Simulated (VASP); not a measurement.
A run of VASP 6.6.1:

File INCAR:

```
SYSTEM = Ta
PREC = Accurate
ENCUT = 400
EDIFF = 1E-6
ISMEAR = -1
SIGMA = 0.1
LREAL = .False.
LASPH = .True.
NELM = 200
ALGO = Normal
ISIF = 2
LWAVE = .False.
LCHARG = .False.
ISPIN = 2
MAGMOM = 2.5
LORBIT = 11
LMAXMIX = 4
GGA = PE
NBANDS = 16
GGA_COMPAT = .False.
```

The input KPOINTS:

```
regular mesh
0
Gamma
  1 1 1
  0 0 0
```

POSCAR

```
Ta
1.0
    9.0000000000      0.0000000000      0.0000000000
    0.0000000000      9.1000000000      0.0000000000
    0.0000000000      0.0000000000      9.2000000000
Ta
1
Direct
    0.5000000000      0.5000000000      0.5000000000
```

Potentials or basis: VASP PAW PBE potentials, release 64 (Ta_pv).

Command:

```bash
$ cat potpaw_PBE.64/Ta_pv/POTCAR > POTCAR
$ mpirun -np 1 vasp_gam > vasp.out
```

Hardware: 1 thread of Intel Xeon 8481C, with other jobs on the host.

How long does it take, and how much memory?

It took 65 s on 1 thread of Intel Xeon 8481C, with other jobs on the host, peak memory 0.61 GiB. Counts: scf iterations 31, k points 1.
